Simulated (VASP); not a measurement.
# Si7GeO15 (a cell with a defect) in VASP: a series of runs

The runs below take Si7GeO15 (a cell with a defect) through single point, with PBE, LDA.

All numbers are computed with VASP 6.6.1; they aren't measurements. Logs are shortened: lines on timing, memory, paths and dates and some standing lists are left out, and cuts for length are marked.

## (1) The cell of the first run

The cell holds a defect, 23 atoms: a = 8.726 Å, b = 8.726 Å, c = 7.186 Å, α = 65.69°, β = 65.69°, γ = 48.63°.

## (2) Single point, PBE

The input, INCAR:

```
  ALGO = Normal
  EDIFF = 1E-6
  ENCUT = 520
  GGA = PE
  GGA_COMPAT = F
  ISIF = 2
  ISMEAR = -1
  LASPH = T
  LCHARG = F
  LREAL = F
  LWAVE = F
  NBANDS = 83
  NELM = 120
  PREC = Accurate
  SIGMA = 0.01
```

The input, KPOINTS:

```
Automatic mesh
0
Gamma
  1 1 1
  0.25 0.25 0.25
```

The input, POSCAR:

```
Si7GeO15
1.0
    0.0000000000      5.0813926900      7.0944098900
    5.0813926900      0.0000000000      7.0944098900
    5.0813926900      5.0813926900      0.0000000000
Si Ge O
7 1 15
Direct
    0.2097257192      0.2961455310      0.4709412182
    0.7268309515      0.7889593914      0.9753352709
    0.1245534017      0.6504814617      0.0656385514
    0.5994094161      0.1568671571      0.5915750973
    0.3910011184      0.8750678202      0.3926186966
    0.8766243456      0.3797151016      0.8937936379
    0.0307516109     -0.0072903220      0.2468173718
    0.4635216924      0.5162322417      0.8068390913
    0.0214452930      0.4015908786      0.6645987136
    0.5678670986      0.8778138191      0.1880508622
    1.0554717074      0.8289625454      0.1625447652
    0.4284774807      0.2392824984      0.4694084491
    0.9507386747      0.7444176789      0.9416137937
    0.2396928696      0.8576563280      0.3376689245
    0.7017191157      0.3624164667      0.8950584796
    0.0308637828      0.1708980300      0.0470918141
    0.5051066761      0.6842990857      0.5786960008
    0.2393278969      0.0916195725      0.4749522663
    0.7614285045      0.5773958864      0.9941823180
    0.5017884731      0.3377962271      0.7041136042
    0.8192663804      0.0931831538      0.4241954784
    0.1461703443      0.4548146659      0.2483453176
    0.6330161859      0.9512873959      0.7687146848
```

Potentials or basis: VASP PAW PBE potentials, release 64 (Si, Ge_d, O).

Run with:

```console
> cat potpaw_PBE.64/Si/POTCAR potpaw_PBE.64/Ge_d/POTCAR potpaw_PBE.64/O/POTCAR > POTCAR
> mpirun -np 1 vasp_std > vasp.out
```

OUTCAR:

```text
EDIFF = 1E-6
   ENCUT = 520
   GGA = PE
   ISIF = 2
   ISMEAR = -1
   LASPH = T
   LREAL = F
   NELM = 120
   PREC = Accurate

 ion  position               nearest neighbor table
   1  0.210  0.296  0.471-  18 1.61  12 1.62   9 1.63  22 1.64   5 3.10   4 3.14
   2  0.727  0.789  0.975-  19 1.62  23 1.62  10 1.63  13 1.65   3 3.10   4 3.11   6 3.12   5 3.14

   3  0.125  0.650  0.066-  11 1.61  22 1.61  13 1.62   8 2.50   2 3.10
   4  0.599  0.157  0.592-  20 1.61  12 1.63  23 1.63  21 1.64   2 3.11   1 3.14
   5  0.391  0.875  0.393-  17 1.62  18 1.63  14 1.63  10 1.64   7 3.10   1 3.10   2 3.14
   6  0.877  0.380  0.894-  19 1.63  15 1.63  16 1.63   9 1.64   7 3.07   2 3.12
   7  0.031  0.993  0.247-  16 1.63  21 1.63  14 1.63  11 1.63   6 3.07   5 3.10
   8  0.464  0.516  0.807-  20 1.77  17 1.79  15 1.79   3 2.50
   9  0.021  0.402  0.665-   1 1.63   6 1.64
  10  0.568  0.878  0.188-   2 1.63   5 1.64
  11  0.055  0.829  0.163-   3 1.61   7 1.63
  12  0.428  0.239  0.469-   1 1.62   4 1.63
  13  0.951  0.744  0.942-   3 1.62   2 1.65
  14  0.240  0.858  0.338-   7 1.63   5 1.63
  15  0.702  0.362  0.895-   6 1.63   8 1.79
  16  0.031  0.171  0.047-   7 1.63   6 1.63
  17  0.505  0.684  0.579-   5 1.62   8 1.79
  18  0.239  0.092  0.475-   1 1.61   5 1.63
  19  0.761  0.577  0.994-   2 1.62   6 1.63
  20  0.502  0.338  0.704-   4 1.61   8 1.77
  21  0.819  0.093  0.424-   7 1.63   4 1.64
  22  0.146  0.455  0.248-   3 1.61   1 1.64
  23  0.633  0.951  0.769-   2 1.62   4 1.63

  LATTYP: Found a body centered tetragonal cell.
 ALAT       =     7.1861744579
 C/A-ratio  =     1.9744608015

  Lattice vectors:

 A1 = (  -5.0813926900,   0.0000000000,   7.0944098900)
 A2 = (   5.0813926900,   0.0000000000,   7.0944098900)
 A3 = (   0.0000000000,   5.0813926900,  -7.0944098900)

Analysis of symmetry for initial positions (statically):
=====================================================================
 Subroutine PRICEL returns:
 Original cell was already a primitive cell.

 Routine SETGRP: Setting up the symmetry group for a
 body centered tetragonal supercell.

 Subroutine GETGRP returns: Found  1 space group operations
 (whereof  1 operations were pure point group operations)
 out of a pool of 16 trial point group operations.

The static configuration has the point symmetry C_1 .

Analysis of symmetry for dynamics (positions and initial velocities):
=====================================================================
 Subroutine PRICEL returns:
 Original cell was already a primitive cell.

 Routine SETGRP: Setting up the symmetry group for a
 body centered tetragonal supercell.

 Subroutine GETGRP returns: Found  1 space group operations
 (whereof  1 operations were pure point group operations)
 out of a pool of 16 trial point group operations.

The dynamic configuration has the point symmetry C_1 .

 Subroutine INISYM returns: Found  1 space group operations
 (whereof  1 operations are pure point group operations),
 and found     1 'primitive' translations

----------------------------------------------------------------------------------------

                                     Primitive cell

  volume of cell :     366.3632

  direct lattice vectors                    reciprocal lattice vectors
     0.000000000  5.081392690  7.094409890    -0.098398221  0.098398221  0.070478025
     5.081392690  0.000000000  7.094409890     0.098398221 -0.098398221  0.070478025
     5.081392690  5.081392690  0.000000000     0.098398221  0.098398221 -0.070478025

  length of vectors
     8.726465685  8.726465685  7.186174458     0.155985806  0.155985806  0.155985806

  position of ions in fractional coordinates (direct lattice)
     0.209725719  0.296145531  0.470941218
     0.726830951  0.788959391  0.975335271
     0.124553402  0.650481462  0.065638551
     0.599409416  0.156867157  0.591575097
     0.391001118  0.875067820  0.392618697
     0.876624346  0.379715102  0.893793638
[... 15 lines left out ...]
     0.146170344  0.454814666  0.248345318
     0.633016186  0.951287396  0.768714685

  ion indices of the primitive-cell ions
   primitive index   ion index
                 1           1
                 2           2
                 3           3
                 4           4
                 5           5
                 6           6
[... 15 lines left out ...]
                22          22
                23          23

----------------------------------------------------------------------------------------

 KPOINTS: Automatic mesh

Automatic generation of k-mesh.
 Grid dimensions read from file:
 generate k-points for:    1    1    1

 Generating k-lattice:

  Cartesian coordinates                     Fractional coordinates (reciprocal lattice)
    -0.098398221  0.098398221  0.070478025     1.000000000  0.000000000  0.000000000
     0.098398221 -0.098398221  0.070478025     0.000000000  1.000000000  0.000000000
     0.098398221  0.098398221 -0.070478025    -0.000000000 -0.000000000  1.000000000

  Length of vectors
     0.155985806  0.155985806  0.155985806

  Shift w.r.t. Gamma in fractional coordinates (k-lattice)
     0.250000000  0.250000000  0.250000000

 Subroutine IBZKPT returns following result:
 ===========================================

 Found      4 irreducible k-points:

 Following reciprocal coordinates:
            Coordinates               Weight
  0.250000  0.250000  0.250000      2.000000
  0.250000 -0.000000  0.000000      2.000000
 -0.000000 -0.000000 -0.250000      2.000000
 -0.000000  0.250000  0.000000      2.000000
   k-points           NKPTS =      4   k-points in BZ     NKDIM =      4   number of bands    NBANDS=     83
   number of dos      NEDOS =    301   number of ions     NIONS =     23
   total plane-waves  NPLWV = 264600
   dimension x,y,z NGX =    70 NGY =   70 NGZ =   54
   dimension x,y,z NGXF=   140 NGYF=  140 NGZF=  108
   ions per type =               7   1  15
   NGX,Y,Z   is equivalent  to a cutoff of  13.34, 13.34, 12.49 a.u.
   NGXF,Y,Z  is equivalent  to a cutoff of  26.67, 26.67, 24.98 a.u.
 SYSTEM =  unknown system
   PREC   = accura    normal or accurate (medium, high low for compatibility)
   ISTART =      0    job   : 0-new  1-cont  2-samecut
   ICHARG =      2    charge: 1-file 2-atom 10-const
   ISPIN  =      1    spin polarized calculation?
   LNONCOLLINEAR =      F non collinear calculations
   LSORBIT =      F    spin-orbit coupling
   LASPH  =      T    aspherical Exc in radial PAW
   ENCUT  =  520.0 eV  38.22 Ry    6.18 a.u.  16.23 16.23 13.36*2*pi/ulx,y,z
   NELM   =    120;   NELMIN=  2; NELMDL= -5     # of ELM steps
   EDIFF  = 0.1E-05   stopping-criterion for ELM
   LREAL  =      F    real-space projection
[... 7 lines left out ...]
   TEBEG  =    0.0;   TEEND  =   0.0 temperature during run
   PSTRESS=    0.0 pullay stress
   NELECT =     132.0000    total number of electrons
   NUPDOWN=      -1.0000    fix difference up-down
   EMIN   =  10.00;   EMAX   =-10.00  energy-range for DOS
   EFERMI =   0.00;   METHOD = LEGACY
   ISMEAR =    -1;   SIGMA  =   0.01  broadening in eV -4-tet -1-fermi 0-gaus
   EFERMI_NEDOS =   21; number of points for ismear=-14 and -15
   IALGO  =     38    algorithm
   IMIX   =      4    mixing-type and parameters
     AMIX     =   0.40;   BMIX     =  1.00
     AMIX_MAG =   1.60;   BMIX_MAG =  1.00
  volume/ion in A,a.u.               =      15.93       107.49
  Fermi-wavevector in a.u.,A,eV,Ry     =   1.164919  2.201377 18.463584  1.357035
  Thomas-Fermi vector in A             =   2.301451
   LORBIT       =      0    0 simple, 1 ext, 2 COOP (PROOUT), +10 PAW based schemes
   GGA     = PE    functional components
   LHFCALC =     F    Hartree Fock is set to
   AEXX    =    0.0000 exact exchange contribution
   IVDW    =     0    specifies the selected vdW correction
   LEPSILON=     F    determine dielectric tensor
   LRPA    =     F    only Hartree local field effects (RPA)
 non-spin polarized calculation
  energy-cutoff  :      520.00
  volume of cell :      366.36
 maximum number of plane-waves:      9873
 NGX is ok and might be reduce to    70
   NGX = 33   NGY = 33   NGZ = 27

 number of electron     131.9999988 magnetization

 Free energy of the ion-electron system (eV)
  ---------------------------------------------------
  ext. energy  EPLUGINS =         0.00000000
  ---------------------------------------------------
  free energy    TOTEN  =      -176.52238502 eV

  energy without entropy =     -176.52238502  energy(sigma->0) =     -176.52238502

 E-fermi :  -0.0108     XC(G=0):  -8.0637

 val. band max:       -0.2856402821   @ k =  -0.0000   0.2500   0.0000
 cond. band min:       5.1203138635   @ k =   0.2500  -0.0000   0.0000
 fundamental gap:      5.4059541456
 Fermi energy:        -0.0107993732

 k-point     1 :       0.2500    0.2500    0.2500
  band No.  band energies     occupation
      1     -23.3244      2.00000
      2     -23.3019      2.00000
      3     -23.0732      2.00000
      4     -23.0622      2.00000
      5     -23.0486      2.00000
      6     -19.5327      2.00000
[... 70 lines left out ...]
     77       8.8849      0.00000
     78       8.9696      0.00000

 k-point     2 :       0.2500   -0.0000    0.0000
  band No.  band energies     occupation
      1     -23.3244      2.00000
      2     -23.3019      2.00000
      3     -23.0732      2.00000
      4     -23.0622      2.00000
      5     -23.0486      2.00000
      6     -19.5431      2.00000
[... 70 lines left out ...]
     77       8.8846      0.00000
     78       8.9273      0.00000

 k-point     3 :      -0.0000   -0.0000   -0.2500
  band No.  band energies     occupation
      1     -23.3244      2.00000
      2     -23.3019      2.00000
      3     -23.0732      2.00000
      4     -23.0622      2.00000
      5     -23.0486      2.00000
      6     -19.5427      2.00000
[... 70 lines left out ...]
     77       8.9769      0.00000
     78       9.0196      0.00000

 k-point     4 :      -0.0000    0.2500    0.0000
  band No.  band energies     occupation
      1     -23.3244      2.00000
      2     -23.3019      2.00000
      3     -23.0732      2.00000
      4     -23.0622      2.00000
      5     -23.0486      2.00000
      6     -19.5331      2.00000
[... 70 lines left out ...]
     77       8.8913      0.00000
     78       8.9781      0.00000
 [bands above 78 left out]

------------------------ aborting loop because EDIFF is reached ----------------------------------------

  FORCE on cell =-STRESS in cart. coord.  units (eV):
  Direction    XX          YY          ZZ          XY          YZ          ZX
  --------------------------------------------------------------------------------------
  -------------------------------------------------------------------------------------
  Total       -3.4057167      1.3900006     -0.7369783      0.4113670     -1.5031264      7.0792670
  in kB      -14.8938617      6.0787430     -3.2229492      1.7989879     -6.5734643     30.9590113
  external PRESSURE =      -4.0126893 kB  Pullay stress =       0.0000000 kB

 VOLUME and BASIS-vectors are now :
 -----------------------------------------------------------------------------
  energy-cutoff  :      520.00
  volume of cell :      366.36
      direct lattice vectors                 reciprocal lattice vectors
     0.000000000  5.081392690  7.094409890    -0.098398221  0.098398221  0.070478025
     5.081392690  0.000000000  7.094409890     0.098398221 -0.098398221  0.070478025
     5.081392690  5.081392690  0.000000000     0.098398221  0.098398221 -0.070478025

 POSITION                                       TOTAL-FORCE (eV/Angst)
 -----------------------------------------------------------------------------------
      3.89787      3.45874      3.58886        -0.006768     -0.054599      0.008126
      8.96507      8.64937     10.75364         0.013404     -0.000411      0.008810
      3.63889      0.96644      5.49841        -0.045261      0.004875      0.047574
      3.80313      6.05186      5.36534        -0.030826     -0.015515      0.010428
      6.44161      3.98188      8.98201        -0.000747      0.007206      0.007943
      6.47120      8.99619      8.91299        -0.000111      0.011705      0.029930
[... 15 lines left out ...]
      3.57303      2.00469      4.26363         0.003379      0.041771     -0.008299
      8.74001      7.12274     11.23970         0.010976      0.000249      0.011220
 -----------------------------------------------------------------------------------
    total drift:                                0.000917     -0.000331     -0.000974

  FREE ENERGIE OF THE ION-ELECTRON SYSTEM (eV)
  ---------------------------------------------------
  free  energy   TOTEN  =      -176.5223850185 eV

  energy  without entropy=     -176.5223850185  energy(sigma->0) =     -176.52238502
```

Run time: 6.3 min. Hardware: 1 thread of Intel Xeon 8481C, shared host; peak memory 0.63 GiB.

What came out:

```yaml
Free_energy: -176.5224 eV
Pressure: -0.4 GPa
Largest_force: 0.098 eV/Å
Band_gap_on_the_k_mesh: 5.41 eV
```

Forces in eV/Å, atoms in the order of the input:
```
Si  -0.007 -0.055  0.008
Si   0.013  0.000  0.009
Si  -0.045  0.005  0.048
Si  -0.031 -0.016  0.010
Si  -0.001  0.007  0.008
Si   0.000  0.012  0.030
Si  -0.023  0.015 -0.034
Ge  -0.043  0.008  0.000
O    0.008  0.018 -0.010
O    0.003 -0.015 -0.029
O    0.027  0.001  0.027
O    0.007  0.014 -0.006
O   -0.007 -0.020 -0.032
O    0.005  0.003  0.013
O    0.026 -0.077 -0.037
O   -0.001 -0.014  0.004
O   -0.001  0.051 -0.058
O   -0.012  0.011 -0.008
O   -0.010  0.002  0.004
O    0.078  0.014  0.057
O   -0.002 -0.006 -0.008
O    0.003  0.042 -0.008
O    0.011  0.000  0.011
```

Stress tensor (GPa, compression positive):
```
-1.49  0.18  3.10
 0.18  0.61 -0.66
 3.10 -0.66 -0.32
```

## (3) Single point, PBE

The input, INCAR:

```
SYSTEM = Si7GeO15
PREC = Accurate
ENCUT = 520
EDIFF = 1E-6
ISMEAR = -1
SIGMA = 0.01
LREAL = .False.
LASPH = .True.
NELM = 120
ALGO = Normal
ISIF = 2
LWAVE = .False.
LCHARG = .True.
GGA = PE
LELF = .True.
LVHAR = .True.
NELECT = 130.0
NBANDS = 83
GGA_COMPAT = .False.
```

KPOINTS is that of step 2.

The input, POSCAR:

```
Si7GeO15
1.0
    0.0000000000      5.0813926900      7.0944098900
    5.0813926900      0.0000000000      7.0944098900
    5.0813926900      5.0813926900      0.0000000000
Si Ge O
7 1 15
Direct
    0.2940473555      0.1888232501      0.4888531686
    0.8091363666      0.6728756912      1.0039024127
    0.1234015597      0.6085884269      0.1826167103
    0.6940785106      0.0160649796      0.6224957847
    0.3744705841      0.8719881259      0.3039087914
    0.8926976962      0.3486885694      0.8233422818
   -0.0369554938      0.0310264594      0.2270994285
    0.4466881571      0.6062060392      0.7448548645
    0.1109237612      0.1931380330      0.6826571026
    0.6013714304      0.7115280418      0.1763993976
    0.9727514302      0.8284482746      0.2592824593
    0.4972365227      0.0629250780      0.5941621033
    0.9982255562      0.5783823891      1.1036027518
    0.1900443323      0.9734669573      0.1914125080
    0.7108986420      0.4705446535      0.6859630912
   -0.1571478701      0.2156585858      0.0425753434
    0.3218952236      0.7421597319      0.5411839099
    0.3688131896      0.0499411601      0.3334869902
    0.8871118157      0.5261001576      0.8547571049
    0.3198041637      0.6022544854      0.9966573672
    0.8129639776      0.1102147083      0.4526557830
    0.2306634371      0.4199450098      0.3721466953
    0.7555284511      0.8988779311      0.8424637718
```

Potentials or basis: VASP PAW PBE potentials, release 64 (Si, Ge_d, O).

Run with:

```console
> cat potpaw_PBE.64/Si/POTCAR potpaw_PBE.64/Ge_d/POTCAR potpaw_PBE.64/O/POTCAR > POTCAR
> mpirun -np 1 vasp_std > vasp.out
```

It took 4.6 min on 1 thread of Intel Xeon 8481C, shared host; peak memory 0.63 GiB.

It converged, with:

* Free energy: -177.9287 eV
* Largest force: 0.123 eV/Å

Forces on the atoms (eV/Å):
```
Si  -0.038  0.065 -0.016
Si   0.013  0.028  0.006
Si   0.004  0.023 -0.017
Si   0.020 -0.023 -0.038
Si  -0.023 -0.033 -0.006
Si  -0.028 -0.037  0.007
Si   0.042 -0.041  0.032
Ge   0.010 -0.025  0.039
O    0.005  0.011  0.005
O    0.006  0.000  0.033
O    0.008 -0.002 -0.029
O    0.021 -0.018 -0.016
O    0.007  0.005 -0.007
O    0.005 -0.002  0.001
O    0.048 -0.035 -0.032
O    0.004  0.008 -0.017
O    0.024  0.076 -0.021
O   -0.012 -0.007 -0.008
O   -0.002 -0.017 -0.045
O   -0.098 -0.063  0.037
O    0.002 -0.007  0.078
O   -0.016  0.023  0.034
O   -0.002  0.072 -0.022
```

Levels at points of the mesh, in eV from the Fermi level:
| k point | band 62 | band 63 | band 64 | band 65 | band 66 | band 67 | band 68 | band 69 |
| --- | --- | --- | --- | --- | --- | --- | --- | --- |
| (0.25, 0.25, 0.25) | -0.71 | -0.60 | -0.50 | -0.36 | 3.36 | 4.50 | 5.02 | 5.86 |

Caveat: the cell carries a net charge on a neutralising background, which shifts energy and pressure; the cell is charged against a uniform background, so pressure and absolute levels hang on convention.

[end of part 1 of 2]
